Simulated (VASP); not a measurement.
# Cm2Ge (Fm-3m) in VASP: single point with PBE

Aim: the single point of Cm2Ge with PBE.

All numbers are computed with VASP 6.6.1; they aren't measurements. Logs are shortened: lines on timing, memory, paths and dates and some standing lists are left out, and cuts for length are marked.

## (1) The cell of the first run

It takes space group Fm-3m (No. 225, cubic). Conventional cell: a = 7.014 Å, b = 7.014 Å, c = 7.014 Å, α = 90.00°, β = 90.00°, γ = 90.00°. Within 4.0 Å of Cm (site symmetry -43m) lie 4 Ge at 3.04 Å and 6 Cm at 3.51 Å. Ge (site symmetry m-3m) has 8 Cm at 3.04 Å within 4.0 Å.

## (2) Single point, PBE, collinear spin

File POSCAR:

```
Cm2Ge
1.0
    0.0000000000      3.5072016385      3.5072016385
    3.5072016385      0.0000000000      3.5072016385
    3.5072016385      3.5072016385      0.0000000000
Cm Ge
2 1
Direct
    0.2500000000      0.2500000000      0.2500000000
    0.7500000000      0.7500000000      0.7500000000
    0.0000000000      0.0000000000      0.0000000000
```

File INCAR.step1:

```
SYSTEM = Cm2Ge
PREC = Accurate
ENCUT = 520
EDIFF = 1E-7
ISMEAR = 0
SIGMA = 0.05
LREAL = .FALSE.
LASPH = .TRUE.
NELM = 150
ALGO = Normal
ISIF = 2
LWAVE = .FALSE.
LCHARG = .TRUE.
ISPIN = 2
MAGMOM = 7.6 7.6 0
LMAXMIX = 6
GGA = PE
NBANDS = 36
```

File KPOINTS.step1:

```
Automatic mesh
0
G
  10 10 10
  0 0 0
```

File INCAR.step2:

```
SYSTEM = Cm2Ge
PREC = Accurate
ENCUT = 520
EDIFF = 1E-7
ISMEAR = -5
SIGMA = 0.05
LREAL = .FALSE.
LASPH = .TRUE.
NELM = 150
ALGO = Normal
ISIF = 2
LWAVE = .FALSE.
LCHARG = .FALSE.
ISPIN = 2
MAGMOM = 7.6 7.6 0
LORBIT = 11
LMAXMIX = 6
GGA = PE
NEDOS = 2001
ICHARG = 11
```

File KPOINTS.step2:

```
Automatic mesh
0
G
  15 15 15
  0 0 0
```

Potentials or basis: VASP PAW PBE potentials, release 64 (Cm, Ge_d).

Launch:

```sh
$ cat potpaw_PBE.64/Cm/POTCAR potpaw_PBE.64/Ge_d/POTCAR > POTCAR
$ cp INCAR.step1 INCAR
$ cp KPOINTS.step1 KPOINTS
$ mpirun -np 1 vasp_std > vasp.out
$ cp INCAR.step2 INCAR
$ cp KPOINTS.step2 KPOINTS
$ mpirun -np 1 vasp_std > vasp.out
```

OUTCAR:

```text
SYSTEM = Cm2Ge
   PREC = Accurate
   ENCUT = 520
   EDIFF = 1E-7
   ISMEAR = -5
   LREAL = .FALSE.
   LASPH = .TRUE.
   NELM = 150
   ISIF = 2
   ISPIN = 2
   LORBIT = 11
   GGA = PE
   ICHARG = 11

 ion  position               nearest neighbor table
   1  0.250  0.250  0.250-   3 3.04   3 3.04   3 3.04   3 3.04   2 3.51   2 3.51   2 3.51   2 3.51
                             2 3.51   2 3.51
   2  0.750  0.750  0.750-   3 3.04   3 3.04   3 3.04   3 3.04   1 3.51   1 3.51   1 3.51   1 3.51
                             1 3.51   1 3.51
   3  0.000  0.000  0.000-   2 3.04   2 3.04   2 3.04   1 3.04   2 3.04   1 3.04   1 3.04   1 3.04

  LATTYP: Found a face centered cubic cell.
 ALAT       =     7.0144032770

  Lattice vectors:

 A1 = (   0.0000000000,   3.5072016385,   3.5072016385)
 A2 = (   3.5072016385,   0.0000000000,   3.5072016385)
 A3 = (   3.5072016385,   3.5072016385,   0.0000000000)

Analysis of symmetry for initial positions (statically):
=====================================================================
 Subroutine PRICEL returns:
 Original cell was already a primitive cell.

 Routine SETGRP: Setting up the symmetry group for a
 face centered cubic supercell.

 Subroutine GETGRP returns: Found 48 space group operations
 (whereof 48 operations were pure point group operations)
 out of a pool of 48 trial point group operations.

The static configuration has the point symmetry O_h .

Analysis of symmetry for dynamics (positions and initial velocities):
=====================================================================
 Subroutine PRICEL returns:
 Original cell was already a primitive cell.

 Routine SETGRP: Setting up the symmetry group for a
 face centered cubic supercell.

 Subroutine GETGRP returns: Found 48 space group operations
 (whereof 48 operations were pure point group operations)
 out of a pool of 48 trial point group operations.

The dynamic configuration has the point symmetry O_h .

Analysis of structural, dynamic, and magnetic symmetry:
=====================================================================
 Subroutine PRICEL returns:
 Original cell was already a primitive cell.

 Routine SETGRP: Setting up the symmetry group for a
 face centered cubic supercell.

 Subroutine GETGRP returns: Found 48 space group operations
 (whereof 48 operations were pure point group operations)
 out of a pool of 48 trial point group operations.

The overall configuration has the point symmetry O_h .

 Subroutine INISYM returns: Found 48 space group operations
 (whereof 48 operations are pure point group operations),
 and found     1 'primitive' translations

----------------------------------------------------------------------------------------

                                     Primitive cell

  volume of cell :      86.2804

  direct lattice vectors                    reciprocal lattice vectors
     0.000000000  3.507201639  3.507201639    -0.142563802  0.142563802  0.142563802
     3.507201639  0.000000000  3.507201639     0.142563802 -0.142563802  0.142563802
     3.507201639  3.507201639  0.000000000     0.142563802  0.142563802 -0.142563802

  length of vectors
     4.959932123  4.959932123  4.959932123     0.246927748  0.246927748  0.246927748

  position of ions in fractional coordinates (direct lattice)
     0.250000000  0.250000000  0.250000000
     0.750000000  0.750000000  0.750000000
     0.000000000  0.000000000  0.000000000

  ion indices of the primitive-cell ions
   primitive index   ion index
                 1           1
                 2           2
                 3           3

----------------------------------------------------------------------------------------

 KPOINTS: Automatic mesh

Automatic generation of k-mesh.
 Grid dimensions read from file:
 generate k-points for:   15   15   15

 Generating k-lattice:

  Cartesian coordinates                     Fractional coordinates (reciprocal lattice)
    -0.009504253  0.009504253  0.009504253     0.066666667  0.000000000  0.000000000
     0.009504253 -0.009504253  0.009504253     0.000000000  0.066666667  0.000000000
     0.009504253  0.009504253 -0.009504253     0.000000000  0.000000000  0.066666667

  Length of vectors
     0.016461850  0.016461850  0.016461850

  Shift w.r.t. Gamma in fractional coordinates (k-lattice)
     0.000000000  0.000000000  0.000000000

 TETIRR: Found    484 inequivalent tetrahedra from    20250

 Subroutine IBZKPT returns following result:
 ===========================================

 Found    120 irreducible k-points:

 Following reciprocal coordinates:
            Coordinates               Weight
  0.000000  0.000000  0.000000      1.000000
  0.066667  0.000000  0.000000      8.000000
  0.133333  0.000000  0.000000      8.000000
  0.200000  0.000000  0.000000      8.000000
  0.266667  0.000000  0.000000      8.000000
  0.333333  0.000000  0.000000      8.000000
[... 16 lines left out ...]
  0.133333  0.133333  0.000000      6.000000
  0.200000  0.133333  0.000000     24.000000
 [... further k-points ...]
   k-points           NKPTS =    120   k-points in BZ     NKDIM =    120   number of bands    NBANDS=     38
   number of dos      NEDOS =   2001   number of ions     NIONS =      3
   total plane-waves  NPLWV =  64000
   dimension x,y,z NGX =    40 NGY =   40 NGZ =   40
   dimension x,y,z NGXF=    80 NGYF=   80 NGZF=   80
   ions per type =               2   1
   NGX,Y,Z   is equivalent  to a cutoff of  13.41, 13.41, 13.41 a.u.
   NGXF,Y,Z  is equivalent  to a cutoff of  26.81, 26.81, 26.81 a.u.
 SYSTEM =  Cm2Ge
   PREC   = accura    normal or accurate (medium, high low for compatibility)
   ISTART =      0    job   : 0-new  1-cont  2-samecut
   ICHARG =     11    charge: 1-file 2-atom 10-const
   ISPIN  =      2    spin polarized calculation?
   LNONCOLLINEAR =      F non collinear calculations
   LSORBIT =      F    spin-orbit coupling
   LASPH  =      T    aspherical Exc in radial PAW
   ENCUT  =  520.0 eV  38.22 Ry    6.18 a.u.   9.22  9.22  9.22*2*pi/ulx,y,z
   NELM   =    150;   NELMIN=  2; NELMDL=  0     # of ELM steps
   EDIFF  = 0.1E-06   stopping-criterion for ELM
   LREAL  =      F    real-space projection
   EDIFFG = 0.1E-05   stopping-criterion for IOM
   NSW    =      0    number of steps for IOM
   IBRION =     -1    ionic relax: 0-MD 1-quasi-New 2-CG
   NFREE  =      0    steps in history (QN), initial steepest desc. (CG)
   ISIF   =      2    stress and relaxation
   ISYM   =      2    0-nonsym 1-usesym 2-fastsym
   POTIM  = 0.5000    time-step for ionic-motion
   TEBEG  =    0.0;   TEEND  =   0.0 temperature during run
   PSTRESS=    0.0 pullay stress
   NELECT =      50.0000    total number of electrons
   NUPDOWN=      -1.0000    fix difference up-down
   EMIN   =  10.00;   EMAX   =-10.00  energy-range for DOS
   EFERMI =   0.00;   METHOD = LEGACY
   ISMEAR =    -5;   SIGMA  =   0.05  broadening in eV -4-tet -1-fermi 0-gaus
   EFERMI_NEDOS =   21; number of points for ismear=-14 and -15
   IALGO  =     38    algorithm
   IMIX   =      4    mixing-type and parameters
     AMIX     =   0.40;   BMIX     =  1.00
     AMIX_MAG =   1.60;   BMIX_MAG =  1.00
  volume/ion in A,a.u.               =      28.76       194.08
  Fermi-wavevector in a.u.,A,eV,Ry     =   1.364879  2.579247 25.346215  1.862894
  Thomas-Fermi vector in A             =   2.491156
   LORBIT       =     11    0 simple, 1 ext, 2 COOP (PROOUT), +10 PAW based schemes
   GGA     = PE    functional components
   LHFCALC =     F    Hartree Fock is set to
   AEXX    =    0.0000 exact exchange contribution
   IVDW    =     0    specifies the selected vdW correction
   LEPSILON=     F    determine dielectric tensor
   LRPA    =     F    only Hartree local field effects (RPA)
 spin polarized calculation
 Fermi weights with tetrahedron method with Bloechl corrections
  energy-cutoff  :      520.00
  volume of cell :       86.28
 maximum number of plane-waves:      2338
 NGX is ok and might be reduce to    40

 number of electron      49.9999994 magnetization      15.1745737

 Free energy of the ion-electron system (eV)
  ---------------------------------------------------
  ext. energy  EPLUGINS =         0.00000000
  ---------------------------------------------------
  free energy    TOTEN  =       -41.09667924 eV

  energy without entropy =      -41.09667924  energy(sigma->0) =      -41.09667924

 E-fermi :   8.0310     XC(G=0): -10.4814

 val. band max:        8.0307686775   @ k =   0.4667   0.2667   0.0000
 cond. band min:       8.0191601698   @ k =   0.2000   0.1333   0.0667
 fundamental gap:     -0.0116085077
 Fermi energy:         8.0310038166

 spin component 1

 k-point     1 :       0.0000    0.0000    0.0000
  band No.  band energies     occupation
      1     -44.3057      1.00000
      2     -44.2397      1.00000
      3     -15.8619      1.00000
      4     -15.8619      1.00000
      5     -15.8619      1.00000
      6     -15.8088      1.00000
[... 29 lines left out ...]
     36      12.9350      0.00000
     37      12.9353      0.00000
[... 918 lines left out ...]
     36      11.1834      0.00000
     37      11.3097      0.00000

 [... further k-points ...]

 spin component 2

 k-point     1 :       0.0000    0.0000    0.0000
  band No.  band energies     occupation
      1     -40.5193      1.00000
      2     -40.4406      1.00000
      3     -15.8573      1.00000
      4     -15.8573      1.00000
      5     -15.8573      1.00000
      6     -15.8238      1.00000
[... 29 lines left out ...]
     36      14.4729      0.00000
     37      14.6132      0.00000
[... 918 lines left out ...]
     36      12.6624      0.00000
     37      12.7310      0.00000

 [... further k-points ...]

 [bands above 37 left out]

------------------------ aborting loop because EDIFF is reached ----------------------------------------

  FORCE on cell =-STRESS in cart. coord.  units (eV):
  Direction    XX          YY          ZZ          XY          YZ          ZX
  --------------------------------------------------------------------------------------
  -------------------------------------------------------------------------------------
  Total        0.1818590      0.1818590      0.1818590     -0.0000000     -0.0000000     -0.0000000
  in kB        3.3770164      3.3770164      3.3770164     -0.0000000     -0.0000000     -0.0000000
  external PRESSURE =       3.3770164 kB  Pullay stress =       0.0000000 kB

 VOLUME and BASIS-vectors are now :
 -----------------------------------------------------------------------------
  energy-cutoff  :      520.00
  volume of cell :       86.28
      direct lattice vectors                 reciprocal lattice vectors
     0.000000000  3.507201639  3.507201639    -0.142563802  0.142563802  0.142563802
     3.507201639  0.000000000  3.507201639     0.142563802 -0.142563802  0.142563802
     3.507201639  3.507201639  0.000000000     0.142563802  0.142563802 -0.142563802

 POSITION                                       TOTAL-FORCE (eV/Angst)
 -----------------------------------------------------------------------------------
      1.75360      1.75360      1.75360        -0.000000     -0.000000      0.000000
      5.26080      5.26080      5.26080         0.000000      0.000000     -0.000000
      0.00000      0.00000      0.00000        -0.000000      0.000000     -0.000000
 -----------------------------------------------------------------------------------
    total drift:                               -0.000000     -0.000000      0.000000

  FREE ENERGIE OF THE ION-ELECTRON SYSTEM (eV)
  ---------------------------------------------------
  free  energy   TOTEN  =       -41.0966792435 eV

  energy  without entropy=      -41.0966792435  energy(sigma->0) =      -41.09667924

 total charge

# of ion       s       p       d       f       tot
--------------------------------------------------
    1        2.194   6.226   0.811   6.969  16.200
    2        2.194   6.226   0.811   6.969  16.200
    3        1.125   1.320   9.987   0.000  12.432
--------------------------------------------------
tot          5.513  13.771  11.608  13.939  44.831

 magnetization (x)

# of ion       s       p       d       f       tot
--------------------------------------------------
    1        0.042  -0.065   0.377   6.670   7.024
    2        0.042  -0.065   0.377   6.670   7.024
    3       -0.024  -0.085   0.021   0.000  -0.088
--------------------------------------------------
tot          0.059  -0.216   0.776  13.340  13.959
```

Wall time 12 min (1 thread of Intel Xeon 6975P-C (Granite Rapids), shared host); peak memory 0.71 GiB.

What came out:

```yaml
Net_moment: 15.17 μB per cell
Site_moments: Cm +7.02; Ge -0.09 μB
Valence_electrons_inside_the_program's_atomic_spheres: Cm 16.20; Ge 12.43
```

Levels at points of the mesh, in eV from the Fermi level:
Spin up:
```csv
k point,band 31,band 32,band 33,band 34,band 35,band 36
"(0.00, 0.00, 0.00)",-2.66,-1.35,-1.35,0.01,4.90,4.90
```
Spin down:
| k point | band 14 | band 15 | band 16 | band 17 | band 18 | band 19 | band 20 | band 21 |
| --- | --- | --- | --- | --- | --- | --- | --- | --- |
| (0.00, 0.00, 0.00) | -9.05 | -2.45 | -2.45 | -2.45 | -0.61 | 0.30 | 0.30 | 0.74 |

Caveat: the magnetic or orbital state may not be the lowest; spin-orbit coupling is left out, which moves the levels of the heavy elements.
